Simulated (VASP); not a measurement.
# Na16F (a cell with a defect) in VASP: single point with LDA

Aim: the single point of Na16F (a cell with a defect) with LDA.

Program: VASP 6.6.1. These are calculated values, not measurements. Logs are shortened: lines on timing, memory, paths and dates and some standing lists are left out, and cuts for length are marked.

## Step 1: The cell of the first run

The cell holds a defect, 17 atoms: a = 8.460 Å, b = 8.460 Å, c = 8.460 Å, α = 90.00°, β = 90.00°, γ = 90.00°.

## Step 2: Single point, LDA

Input file INCAR:

```
SYSTEM = Na16F
ALGO = Normal
EDIFF = 1E-6
ENCUT = 520
GGA = CA
ISIF = 2
ISMEAR = -1
LASPH = .TRUE.
LCHARG = .TRUE.
LELF = .TRUE.
LREAL = Auto
LVHAR = .TRUE.
LWAVE = .FALSE.
NBANDS = 74
NELM = 80
PREC = Accurate
SIGMA = 0.05
```

Input file KPOINTS:

```
k-points
0
G
  2 2 2
  0 0 0
```

Input file POSCAR:

```
Na16F
1.0
    8.4600000000      0.0000000000      0.0000000000
    0.0000000000      8.4600000000      0.0000000000
    0.0000000000      0.0000000000      8.4600000000
Na F
16 1
Direct
    0.0256491726     -0.0000957447     -0.0258615839
    0.4374822695     -0.0001033097     -0.0314973995
    0.0097673759      0.4998933806     -0.0098411348
    0.0314549645     -0.0000995272      0.5626294326
    0.2371557920      0.2598361702      0.2695296690
    0.4834047281      0.4998955083      0.0158354610
    0.5149437352     -0.0000990544      0.4850559102
    0.7627421986      0.2518427896      0.2372238771
   -0.0157287234      0.4998924350      0.5163743499
    0.2371544917      0.7399574468      0.2695319149
    0.2614664303      0.2545924350      0.7384631206
    0.5105011820      0.4998955083      0.4890960993
    0.7627437352      0.7479496454      0.2372248227
    0.7302444444      0.2601139480      0.7626509456
    0.2614634752      0.7452100473      0.7384652482
    0.7302497636      0.7396836879      0.7626494090
    0.2108687943     -0.0000972813      0.7886369976
```

Potentials or basis: VASP PAW LDA potentials, release 64 (Na_pv, F).

Launch:

```sh
cat potpaw_LDA.64/Na_pv/POTCAR potpaw_LDA.64/F/POTCAR > POTCAR
mpirun -np 1 vasp_std > vasp.out
```

OUTCAR:

```text
SYSTEM = Na16F
   EDIFF = 1E-6
   ENCUT = 520
   GGA = CA
   ISIF = 2
   ISMEAR = -1
   LASPH = .TRUE.
   LREAL = Auto
   NELM = 80
   PREC = Accurate

 ion  position               nearest neighbor table
   1  0.026  1.000  0.974-  17 2.22
   2  0.437  1.000  0.969-
   3  0.010  0.500  0.990-
   4  0.031  1.000  0.563-
   5  0.237  0.260  0.270-
   6  0.483  0.500  0.016-
   7  0.515  1.000  0.485-
   8  0.763  0.252  0.237-
   9  0.984  0.500  0.516-
  10  0.237  0.740  0.270-
  11  0.261  0.255  0.738-  17 2.24
  12  0.511  0.500  0.489-
  13  0.763  0.748  0.237-
  14  0.730  0.260  0.763-
  15  0.261  0.745  0.738-  17 2.24
  16  0.730  0.740  0.763-
  17  0.211  1.000  0.789-   1 2.22  11 2.24  15 2.24

  LATTYP: Found a simple cubic cell.
 ALAT       =     8.4600000000

  Lattice vectors:

 A1 = (   8.4600000000,   0.0000000000,   0.0000000000)
 A2 = (   0.0000000000,   8.4600000000,   0.0000000000)
 A3 = (   0.0000000000,   0.0000000000,   8.4600000000)

Analysis of symmetry for initial positions (statically):
=====================================================================
 Subroutine PRICEL returns:
 Original cell was already a primitive cell.

 Routine SETGRP: Setting up the symmetry group for a
 simple cubic supercell.

 Subroutine GETGRP returns: Found  1 space group operations
 (whereof  1 operations were pure point group operations)
 out of a pool of 48 trial point group operations.

The static configuration has the point symmetry C_1 .

Analysis of symmetry for dynamics (positions and initial velocities):
=====================================================================
 Subroutine PRICEL returns:
 Original cell was already a primitive cell.

 Routine SETGRP: Setting up the symmetry group for a
 simple cubic supercell.

 Subroutine GETGRP returns: Found  1 space group operations
 (whereof  1 operations were pure point group operations)
 out of a pool of 48 trial point group operations.

The dynamic configuration has the point symmetry C_1 .

 Subroutine INISYM returns: Found  1 space group operations
 (whereof  1 operations are pure point group operations),
 and found     1 'primitive' translations

----------------------------------------------------------------------------------------

                                     Primitive cell

  volume of cell :     605.4957

  direct lattice vectors                    reciprocal lattice vectors
     8.460000000  0.000000000  0.000000000     0.118203310  0.000000000  0.000000000
     0.000000000  8.460000000  0.000000000     0.000000000  0.118203310  0.000000000
     0.000000000  0.000000000  8.460000000     0.000000000  0.000000000  0.118203310

  length of vectors
     8.460000000  8.460000000  8.460000000     0.118203310  0.118203310  0.118203310

  position of ions in fractional coordinates (direct lattice)
     0.025649173  0.999904255  0.974138416
     0.437482270  0.999896690  0.968502601
     0.009767376  0.499893381  0.990158865
     0.031454964  0.999900473  0.562629433
     0.237155792  0.259836170  0.269529669
     0.483404728  0.499895508  0.015835461
[... 9 lines left out ...]
     0.730249764  0.739683688  0.762649409
     0.210868794  0.999902719  0.788636998

  ion indices of the primitive-cell ions
   primitive index   ion index
                 1           1
                 2           2
                 3           3
                 4           4
                 5           5
                 6           6
[... 9 lines left out ...]
                16          16
                17          17

----------------------------------------------------------------------------------------

 KPOINTS: k-points

Automatic generation of k-mesh.
 Grid dimensions read from file:
 generate k-points for:    2    2    2

 Generating k-lattice:

  Cartesian coordinates                     Fractional coordinates (reciprocal lattice)
     0.059101655  0.000000000  0.000000000     0.500000000  0.000000000  0.000000000
     0.000000000  0.059101655  0.000000000     0.000000000  0.500000000  0.000000000
     0.000000000  0.000000000  0.059101655     0.000000000  0.000000000  0.500000000

  Length of vectors
     0.059101655  0.059101655  0.059101655

  Shift w.r.t. Gamma in fractional coordinates (k-lattice)
     0.000000000  0.000000000  0.000000000

 Subroutine IBZKPT returns following result:
 ===========================================

 Found      8 irreducible k-points:

 Following reciprocal coordinates:
            Coordinates               Weight
  0.000000  0.000000  0.000000      1.000000
  0.500000  0.000000  0.000000      1.000000
  0.000000  0.500000  0.000000      1.000000
  0.000000  0.000000  0.500000      1.000000
  0.500000  0.500000  0.000000      1.000000
  0.000000  0.500000  0.500000      1.000000
  0.500000  0.000000  0.500000      1.000000
  0.500000  0.500000  0.500000      1.000000
   k-points           NKPTS =      8   k-points in BZ     NKDIM =      8   number of bands    NBANDS=     74
   number of dos      NEDOS =    301   number of ions     NIONS =     17
   total plane-waves  NPLWV = 262144
   dimension x,y,z NGX =    64 NGY =   64 NGZ =   64
   dimension x,y,z NGXF=   128 NGYF=  128 NGZF=  128
   ions per type =              16   1
   NGX,Y,Z   is equivalent  to a cutoff of  12.58, 12.58, 12.58 a.u.
   NGXF,Y,Z  is equivalent  to a cutoff of  25.15, 25.15, 25.15 a.u.
 SYSTEM =  Na16F
   PREC   = accura    normal or accurate (medium, high low for compatibility)
   ISTART =      0    job   : 0-new  1-cont  2-samecut
   ICHARG =      2    charge: 1-file 2-atom 10-const
   ISPIN  =      1    spin polarized calculation?
   LNONCOLLINEAR =      F non collinear calculations
   LSORBIT =      F    spin-orbit coupling
   LASPH  =      T    aspherical Exc in radial PAW
   ENCUT  =  520.0 eV  38.22 Ry    6.18 a.u.  15.73 15.73 15.73*2*pi/ulx,y,z
   NELM   =     80;   NELMIN=  2; NELMDL= -5     # of ELM steps
   EDIFF  = 0.1E-05   stopping-criterion for ELM
   LREAL  =      T    real-space projection
   EDIFFG = 0.1E-04   stopping-criterion for IOM
   NSW    =      0    number of steps for IOM
   IBRION =     -1    ionic relax: 0-MD 1-quasi-New 2-CG
   NFREE  =      0    steps in history (QN), initial steepest desc. (CG)
   ISIF   =      2    stress and relaxation
   ISYM   =      2    0-nonsym 1-usesym 2-fastsym
   POTIM  = 0.5000    time-step for ionic-motion
   TEBEG  =    0.0;   TEEND  =   0.0 temperature during run
   PSTRESS=    0.0 pullay stress
   NELECT =     119.0000    total number of electrons
   NUPDOWN=      -1.0000    fix difference up-down
   EMIN   =  10.00;   EMAX   =-10.00  energy-range for DOS
   EFERMI =   0.00;   METHOD = LEGACY
   ISMEAR =    -1;   SIGMA  =   0.05  broadening in eV -4-tet -1-fermi 0-gaus
   EFERMI_NEDOS =   21; number of points for ismear=-14 and -15
   IALGO  =     38    algorithm
   IMIX   =      4    mixing-type and parameters
     AMIX     =   0.40;   BMIX     =  1.00
     AMIX_MAG =   1.60;   BMIX_MAG =  1.00
  volume/ion in A,a.u.               =      35.62       240.36
  Fermi-wavevector in a.u.,A,eV,Ry     =   0.951817  1.798673 12.326274  0.905956
  Thomas-Fermi vector in A             =   2.080322
   LORBIT       =      0    0 simple, 1 ext, 2 COOP (PROOUT), +10 PAW based schemes
   GGA     = CA    functional components
   LHFCALC =     F    Hartree Fock is set to
   AEXX    =    0.0000 exact exchange contribution
   IVDW    =     0    specifies the selected vdW correction
   LEPSILON=     F    determine dielectric tensor
   LRPA    =     F    only Hartree local field effects (RPA)
 non-spin polarized calculation
  energy-cutoff  :      520.00
  volume of cell :      605.50
 maximum number of plane-waves:     16384
 NGX is ok and might be reduce to    64

 number of electron     119.0000013 magnetization

 Free energy of the ion-electron system (eV)
  ---------------------------------------------------
  ext. energy  EPLUGINS =         0.00000000
  ---------------------------------------------------
  free energy    TOTEN  =       -29.82868530 eV

  energy without entropy =      -29.70430107  energy(sigma->0) =      -29.76649319

 E-fermi :   0.0901     XC(G=0):  -6.7415

 val. band max:        0.0721263007   @ k =   0.0000   0.5000   0.5000
 cond. band min:       0.0917239241   @ k =   0.5000   0.0000   0.5000
 fundamental gap:      0.0195976235
 Fermi energy:         0.0900737416

 k-point     1 :       0.0000    0.0000    0.0000
  band No.  band energies     occupation
      1     -25.0419      2.00000
      2     -24.9732      2.00000
      3     -24.9640      2.00000
      4     -24.9631      2.00000
      5     -24.9618      2.00000
      6     -24.9609      2.00000
[... 63 lines left out ...]
     70       1.5632      0.00000
     71       1.8863      0.00000

 k-point     2 :       0.5000    0.0000    0.0000
  band No.  band energies     occupation
      1     -25.0418      2.00000
      2     -24.9731      2.00000
      3     -24.9640      2.00000
      4     -24.9630      2.00000
      5     -24.9618      2.00000
      6     -24.9607      2.00000
[... 63 lines left out ...]
     70       2.0236      0.00000
     71       2.0358      0.00000

 k-point     3 :       0.0000    0.5000    0.0000
  band No.  band energies     occupation
      1     -25.0415      2.00000
      2     -24.9731      2.00000
      3     -24.9640      2.00000
      4     -24.9631      2.00000
      5     -24.9618      2.00000
      6     -24.9609      2.00000
[... 63 lines left out ...]
     70       1.8832      0.00000
     71       1.8854      0.00000

 k-point     4 :       0.0000    0.0000    0.5000
  band No.  band energies     occupation
      1     -25.0418      2.00000
      2     -24.9731      2.00000
      3     -24.9640      2.00000
      4     -24.9628      2.00000
      5     -24.9618      2.00000
      6     -24.9611      2.00000
[... 63 lines left out ...]
     70       2.0234      0.00000
     71       2.0350      0.00000

 k-point     5 :       0.5000    0.5000    0.0000
  band No.  band energies     occupation
      1     -25.0413      2.00000
      2     -24.9731      2.00000
      3     -24.9639      2.00000
      4     -24.9630      2.00000
      5     -24.9618      2.00000
      6     -24.9607      2.00000
[... 63 lines left out ...]
     70       2.4281      0.00000
     71       2.4945      0.00000

 k-point     6 :       0.0000    0.5000    0.5000
  band No.  band energies     occupation
      1     -25.0413      2.00000
      2     -24.9731      2.00000
      3     -24.9639      2.00000
      4     -24.9628      2.00000
      5     -24.9618      2.00000
      6     -24.9610      2.00000
[... 63 lines left out ...]
     70       2.4280      0.00000
     71       2.4946      0.00000

 k-point     7 :       0.5000    0.0000    0.5000
  band No.  band energies     occupation
      1     -25.0417      2.00000
      2     -24.9730      2.00000
      3     -24.9639      2.00000
      4     -24.9628      2.00000
      5     -24.9618      2.00000
      6     -24.9607      2.00000
[... 63 lines left out ...]
     70       2.4484      0.00000
     71       2.5130      0.00000

 k-point     8 :       0.5000    0.5000    0.5000
  band No.  band energies     occupation
      1     -25.0412      2.00000
      2     -24.9730      2.00000
      3     -24.9639      2.00000
      4     -24.9628      2.00000
      5     -24.9618      2.00000
      6     -24.9607      2.00000
[... 63 lines left out ...]
     70       2.5023      0.00000
     71       2.5213      0.00000
 [bands above 71 left out]

------------------------ aborting loop because EDIFF is reached ----------------------------------------

  FORCE on cell =-STRESS in cart. coord.  units (eV):
  Direction    XX          YY          ZZ          XY          YZ          ZX
  --------------------------------------------------------------------------------------
  -------------------------------------------------------------------------------------
  Total       -3.4876065     -3.6454487     -3.4835865     -0.0000339      0.0005623     -0.6110684
  in kB       -9.2284119     -9.6460716     -9.2177749     -0.0000898      0.0014880     -1.6169229
  external PRESSURE =      -9.3640861 kB  Pullay stress =       0.0000000 kB

 VOLUME and BASIS-vectors are now :
 -----------------------------------------------------------------------------
  energy-cutoff  :      520.00
  volume of cell :      605.50
      direct lattice vectors                 reciprocal lattice vectors
     8.460000000  0.000000000  0.000000000     0.118203310  0.000000000  0.000000000
     0.000000000  8.460000000  0.000000000     0.000000000  0.118203310  0.000000000
     0.000000000  0.000000000  8.460000000     0.000000000  0.000000000  0.118203310

 POSITION                                       TOTAL-FORCE (eV/Angst)
 -----------------------------------------------------------------------------------
      0.21699      8.45919      8.24121         0.002077     -0.000081     -0.001932
      3.70110      8.45913      8.19353        -0.004253     -0.000009     -0.005199
      0.08263      4.22910      8.37674        -0.003678      0.000002      0.003869
      0.26611      8.45916      4.75984         0.005034     -0.000013      0.003954
      2.00634      2.19821      2.28022        -0.000122      0.001468     -0.004526
      4.08960      4.22912      0.13397         0.002685      0.000011     -0.001639
[... 9 lines left out ...]
      6.17791      6.25772      6.45201         0.004854     -0.000918      0.000512
      1.78395      8.45918      6.67187         0.003194     -0.000400     -0.005538
 -----------------------------------------------------------------------------------
    total drift:                               -0.000049     -0.000393     -0.002467

  FREE ENERGIE OF THE ION-ELECTRON SYSTEM (eV)
  ---------------------------------------------------
  free  energy   TOTEN  =       -29.8286853000 eV

  energy  without entropy=      -29.7043010737  energy(sigma->0) =      -29.76649319
```

Wall time 8.3 min (1 thread of Intel Xeon 8481C, shared host); peak memory 0.54 GiB.

Results:

* Free energy: -29.8287 eV
* Pressure: -0.9 GPa
* Largest force: 0.021 eV/Å
* Band gap on the k mesh: zero (an odd number of electrons rules out a gap without spin polarisation)

Forces on the atoms (eV/Å):
```
Na   0.002  0.000 -0.002
Na  -0.004  0.000 -0.005
Na  -0.004  0.000  0.004
Na   0.005  0.000  0.004
Na   0.000  0.001 -0.005
Na   0.003  0.000 -0.002
Na  -0.006  0.000  0.006
Na   0.001  0.003 -0.001
Na   0.002  0.000 -0.002
Na   0.000 -0.001 -0.005
Na  -0.005  0.020  0.005
Na  -0.003  0.000  0.003
Na   0.001 -0.003 -0.001
Na   0.005  0.001  0.001
Na  -0.005 -0.019  0.005
Na   0.005 -0.001  0.001
F    0.003  0.000 -0.006
```

Caveat: the k points lie up to 0.37 Å⁻¹ apart, too coarse for converged energies and pressures of a metal.
